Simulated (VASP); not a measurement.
# BaO (Fm-3m) in VASP: relaxation of cell and atoms with PBE+D3(BJ)

Aim: the relaxation of cell and atoms of BaO with PBE+D3(BJ).

Everything below comes from runs of VASP 6.6.1. Logs are shortened: lines on timing, memory, paths and dates and some standing lists are left out, and cuts for length are marked.

### Step 1. The cell of the first run

The structure is cubic, space group Fm-3m (No. 225). Conventional cell: a = 5.573 Å, b = 5.573 Å, c = 5.573 Å, α = 90.00°, β = 90.00°, γ = 90.00°. Within 3.7 Å of Ba (site symmetry m-3m) lie 6 O at 2.79 Å. Within 3.7 Å of O (site symmetry m-3m) lie 6 Ba at 2.79 Å.

### Step 2. Relaxation of cell and atoms, PBE+D3(BJ)

INCAR reads:

```
SYSTEM = BaO
PREC     = Accurate       ! precision mode
ENCUT    = 1340           ! plane-wave cutoff, eV
EDIFF    = 1E-7           ! SCF threshold, eV
ISMEAR   = 0              ! smearing method
SIGMA    = 0.02           ! smearing width, eV
LREAL    = .FALSE.        ! projectors in reciprocal space
LASPH    = .TRUE.         ! aspherical terms in the spheres
NELM     = 120            ! most SCF steps
ALGO     = Normal         ! electronic algorithm
ISIF     = 3              ! what is computed and relaxed
LWAVE    = .FALSE.        ! write WAVECAR
LCHARG   = .FALSE.        ! write CHGCAR
GGA      = PE             ! functional
IVDW     = 12             ! dispersion correction
IBRION   = 2              ! ionic algorithm
NSW      = 70             ! ionic steps
EDIFFG   = -0.005         ! ionic threshold
GGA_COMPAT= .FALSE.      
NELMIN   = 4
```

KPOINTS reads:

```
regular mesh
0
G
  8 8 8
  0 0 0
```

POSCAR reads:

```
BaO
1.0
    0.0000000000      2.7866632389      2.7866632389
    2.7866632389      0.0000000000      2.7866632389
    2.7866632389      2.7866632389      0.0000000000
Ba O
1 1
Direct
    0.0000000000      0.0000000000      0.0000000000
    0.5000000000      0.5000000000      0.5000000000
```

Potentials or basis: VASP PAW PBE potentials, release 64 (Ba_sv, O_h).

Launch:

```console
$ cat potpaw_PBE.64/Ba_sv/POTCAR potpaw_PBE.64/O_h/POTCAR > POTCAR
$ mpirun -np 1 vasp_std > vasp.out
```

OUTCAR:

```text
SYSTEM = BaO
   PREC = Accurate
   ENCUT = 1340
   EDIFF = 1E-7
   ISMEAR = 0
   LREAL = .FALSE.
   LASPH = .TRUE.
   NELM = 120
   ISIF = 3
   GGA = PE
   IVDW = 12
   IBRION = 2
   NSW = 70
   EDIFFG = -0.005
   NELMIN = 4
 IVDW          = 12

 ion  position               nearest neighbor table
   1  0.000  0.000  0.000-   2 2.79   2 2.79   2 2.79   2 2.79   2 2.79   2 2.79
   2  0.500  0.500  0.500-   1 2.79   1 2.79   1 2.79   1 2.79   1 2.79   1 2.79

  LATTYP: Found a face centered cubic cell.
 ALAT       =     5.5733264778

  Lattice vectors:

 A1 = (   0.0000000000,   2.7866632389,   2.7866632389)
 A2 = (   2.7866632389,   0.0000000000,   2.7866632389)
 A3 = (   2.7866632389,   2.7866632389,   0.0000000000)

Analysis of symmetry for initial positions (statically):
=====================================================================
 Subroutine PRICEL returns:
 Original cell was already a primitive cell.

 Routine SETGRP: Setting up the symmetry group for a
 face centered cubic supercell.

 Subroutine GETGRP returns: Found 48 space group operations
 (whereof 48 operations were pure point group operations)
 out of a pool of 48 trial point group operations.

The static configuration has the point symmetry O_h .

Analysis of symmetry for dynamics (positions and initial velocities):
=====================================================================
 Subroutine PRICEL returns:
 Original cell was already a primitive cell.

 Routine SETGRP: Setting up the symmetry group for a
 face centered cubic supercell.

 Subroutine GETGRP returns: Found 48 space group operations
 (whereof 48 operations were pure point group operations)
 out of a pool of 48 trial point group operations.

The dynamic configuration has the point symmetry O_h .

 Subroutine INISYM returns: Found 48 space group operations
 (whereof 48 operations are pure point group operations),
 and found     1 'primitive' translations

----------------------------------------------------------------------------------------

                                     Primitive cell

  volume of cell :      43.2796

  direct lattice vectors                    reciprocal lattice vectors
     0.000000000  2.786663239  2.786663239    -0.179426058  0.179426058  0.179426058
     2.786663239  0.000000000  2.786663239     0.179426058 -0.179426058  0.179426058
     2.786663239  2.786663239  0.000000000     0.179426058  0.179426058 -0.179426058

  length of vectors
     3.940936946  3.940936946  3.940936946     0.310775049  0.310775049  0.310775049

  position of ions in fractional coordinates (direct lattice)
     0.000000000  0.000000000  0.000000000
     0.500000000  0.500000000  0.500000000

  ion indices of the primitive-cell ions
   primitive index   ion index
                 1           1
                 2           2

----------------------------------------------------------------------------------------

 KPOINTS: regular mesh

Automatic generation of k-mesh.
 Grid dimensions read from file:
 generate k-points for:    8    8    8

 Generating k-lattice:

  Cartesian coordinates                     Fractional coordinates (reciprocal lattice)
    -0.022428257  0.022428257  0.022428257     0.125000000  0.000000000  0.000000000
     0.022428257 -0.022428257  0.022428257     0.000000000  0.125000000  0.000000000
     0.022428257  0.022428257 -0.022428257     0.000000000  0.000000000  0.125000000

  Length of vectors
     0.038846881  0.038846881  0.038846881

  Shift w.r.t. Gamma in fractional coordinates (k-lattice)
     0.000000000  0.000000000  0.000000000

 Subroutine IBZKPT returns following result:
 ===========================================

 Found     29 irreducible k-points:

 Following reciprocal coordinates:
            Coordinates               Weight
  0.000000  0.000000  0.000000      1.000000
  0.125000  0.000000  0.000000      8.000000
  0.250000  0.000000  0.000000      8.000000
  0.375000  0.000000  0.000000      8.000000
  0.500000  0.000000  0.000000      4.000000
  0.125000  0.125000  0.000000      6.000000
[... 16 lines left out ...]
  0.500000  0.250000  0.125000     48.000000
 -0.375000  0.250000  0.125000     24.000000
 [... further k-points ...]
   k-points           NKPTS =     29   k-points in BZ     NKDIM =     29   number of bands    NBANDS=     12
   number of dos      NEDOS =    301   number of ions     NIONS =      2
   total plane-waves  NPLWV = 110592
   dimension x,y,z NGX =    48 NGY =   48 NGZ =   48
   dimension x,y,z NGXF=    96 NGYF=   96 NGZF=   96
   ions per type =               1   1
   NGX,Y,Z   is equivalent  to a cutoff of  20.25, 20.25, 20.25 a.u.
   NGXF,Y,Z  is equivalent  to a cutoff of  40.50, 40.50, 40.50 a.u.
 SYSTEM =  BaO
   PREC   = accura    normal or accurate (medium, high low for compatibility)
   ISTART =      0    job   : 0-new  1-cont  2-samecut
   ICHARG =      2    charge: 1-file 2-atom 10-const
   ISPIN  =      1    spin polarized calculation?
   LNONCOLLINEAR =      F non collinear calculations
   LSORBIT =      F    spin-orbit coupling
   LASPH  =      T    aspherical Exc in radial PAW
   ENCUT  = 1340.0 eV  98.49 Ry    9.92 a.u.  11.76 11.76 11.76*2*pi/ulx,y,z
   NELM   =    120;   NELMIN=  4; NELMDL= -5     # of ELM steps
   EDIFF  = 0.1E-06   stopping-criterion for ELM
   LREAL  =      F    real-space projection
   EDIFFG = -.5E-02   stopping-criterion for IOM
   NSW    =     70    number of steps for IOM
   IBRION =      2    ionic relax: 0-MD 1-quasi-New 2-CG
   NFREE  =      1    steps in history (QN), initial steepest desc. (CG)
   ISIF   =      3    stress and relaxation
   ISYM   =      2    0-nonsym 1-usesym 2-fastsym
   POTIM  = 0.5000    time-step for ionic-motion
   TEBEG  =    0.0;   TEEND  =   0.0 temperature during run
   PSTRESS=    0.0 pullay stress
   NELECT =      16.0000    total number of electrons
   NUPDOWN=      -1.0000    fix difference up-down
   EMIN   =  10.00;   EMAX   =-10.00  energy-range for DOS
   EFERMI =   0.00;   METHOD = LEGACY
   ISMEAR =     0;   SIGMA  =   0.02  broadening in eV -4-tet -1-fermi 0-gaus
   EFERMI_NEDOS =   21; number of points for ismear=-14 and -15
   IALGO  =     38    algorithm
   IMIX   =      4    mixing-type and parameters
     AMIX     =   0.40;   BMIX     =  1.00
     AMIX_MAG =   1.60;   BMIX_MAG =  1.00
  volume/ion in A,a.u.               =      21.64       146.03
  Fermi-wavevector in a.u.,A,eV,Ry     =   1.174953  2.220338 18.783027  1.380514
  Thomas-Fermi vector in A             =   2.311341
   LORBIT       =      0    0 simple, 1 ext, 2 COOP (PROOUT), +10 PAW based schemes
   GGA     = PE    functional components
   LHFCALC =     F    Hartree Fock is set to
   AEXX    =    0.0000 exact exchange contribution
   IVDW    =    12    specifies the selected vdW correction
   LEPSILON=     F    determine dielectric tensor
   LRPA    =     F    only Hartree local field effects (RPA)
 conjugate gradient relaxation of ions
 non-spin polarized calculation
 Gauss-broadening in eV      SIGMA  =   0.02
  energy-cutoff  :     1340.00
  volume of cell :       43.28
 maximum number of plane-waves:      4909
   NGX = 23   NGY = 23   NGZ = 23

--------------------------------------- Ionic step        1  -------------------------------------------

 number of electron      15.9999999 magnetization

 Free energy of the ion-electron system (eV)
  ---------------------------------------------------
  ext. energy  EPLUGINS =         0.00000000
  ---------------------------------------------------
  free energy    TOTEN  =       -11.81181175 eV

  energy without entropy =      -11.81181175  energy(sigma->0) =      -11.81181175

------------------------ aborting loop because EDIFF is reached ----------------------------------------

 Edisp (eV)   -0.44474

 E8    (eV) :    -0.2299

  FORCE on cell =-STRESS in cart. coord.  units (eV):
  Direction    XX          YY          ZZ          XY          YZ          ZX
  --------------------------------------------------------------------------------------
  -------------------------------------------------------------------------------------
  Total      -0.04485    -0.04485    -0.04485     0.00000    -0.00000     0.00000
  in kB      -1.66028    -1.66028    -1.66028     0.00000    -0.00000     0.00000
  external pressure =       -1.66 kB  Pullay stress =        0.00 kB
[... 61 lines left out ...]
  energy  without entropy=      -12.2566014000  energy(sigma->0) =      -12.25660140

--------------------------------------- Ionic step        3  -------------------------------------------

 number of electron      15.9999999 magnetization

 Free energy of the ion-electron system (eV)
  ---------------------------------------------------
  ext. energy  EPLUGINS =         0.00000000
  ---------------------------------------------------
  free energy    TOTEN  =       -11.81075310 eV

  energy without entropy =      -11.81075310  energy(sigma->0) =      -11.81075310

 E-fermi :   2.0707     XC(G=0):  -9.5470

 val. band max:        1.9421433474   @ k =   0.5000   0.5000   0.0000
 cond. band min:       3.9723482991   @ k =   0.5000   0.5000   0.0000
 fundamental gap:      2.0302049516
 Fermi energy:         2.0707164745

 k-point     1 :       0.0000    0.0000    0.0000
  band No.  band energies     occupation
      1     -23.9678      2.00000
      2     -13.0242      2.00000
      3      -8.5134      2.00000
      4      -8.5134      2.00000
      5      -8.5134      2.00000
      6       1.6414      2.00000
      7       1.6414      2.00000
      8       1.6414      2.00000
      9       5.4248      0.00000
     10       6.6352      0.00000
     11       6.6352      0.00000
     12       6.6352      0.00000
[... 331 lines left out ...]
 k-point    24 :      -0.3750    0.2500    0.1250
  band No.  band energies     occupation
      1     -23.6942      2.00000
      2     -13.5519      2.00000
      3      -9.1073      2.00000
      4      -9.1049      2.00000
      5      -8.6221      2.00000
      6       0.4693      2.00000
      7       1.0541      2.00000
      8       1.1225      2.00000
      9       6.7843      0.00000
     10       7.3850      0.00000
     11       9.6991      0.00000
     12       9.7438      0.00000

 [... further k-points ...]

------------------------ aborting loop because EDIFF is reached ----------------------------------------

 Edisp (eV)   -0.44585

 E8    (eV) :    -0.2305

  FORCE on cell =-STRESS in cart. coord.  units (eV):
  Direction    XX          YY          ZZ          XY          YZ          ZX
  --------------------------------------------------------------------------------------
  -------------------------------------------------------------------------------------
  Total       0.00202     0.00202     0.00202    -0.00000    -0.00000     0.00000
  in kB       0.07492     0.07492     0.07492    -0.00000    -0.00000     0.00000
  external pressure =        0.07 kB  Pullay stress =        0.00 kB
[... 17 lines left out ...]
  FREE ENERGIE OF THE ION-ELECTRON SYSTEM (eV)
  ---------------------------------------------------
  free  energy   TOTEN  =       -12.2566052918 eV

  energy  without entropy=      -12.2566052918  energy(sigma->0) =      -12.25660529

 reached required accuracy - stopping structural energy minimisation
```

Run time: 8.1 min. Hardware: 1 thread of AMD EPYC, shared host; peak memory 0.37 GiB.

Results:

* Free energy: -12.2566 eV
* Relaxed volume: 21.59 Å³/atom
* Relaxed cell: a = 3.938 Å, b = 3.938 Å, c = 3.938 Å, α = 60.00°, β = 60.00°, γ = 60.00°
* Space group after relaxing (to 0.1 Å): Fm-3m (No. 225)
* Energy gained by relaxing: 0.0 meV/atom
* Ionic steps: 3
* Pressure after relaxing: 0.0 GPa
* Band gap on the k mesh: 2.03 eV
* Dispersion energy per atom: -0.223 eV

Final structure:
```
Ba O
1.0
     0.00000    2.78440    2.78440
     2.78440    0.00000    2.78440
     2.78440    2.78440    0.00000
Ba O
1 1
Direct
  0.00000 0.00000 0.00000
  0.50000 0.50000 0.50000
```

Caveat: spin-orbit coupling is left out, which moves the levels of the heavy elements. A k mesh can miss the band edges.
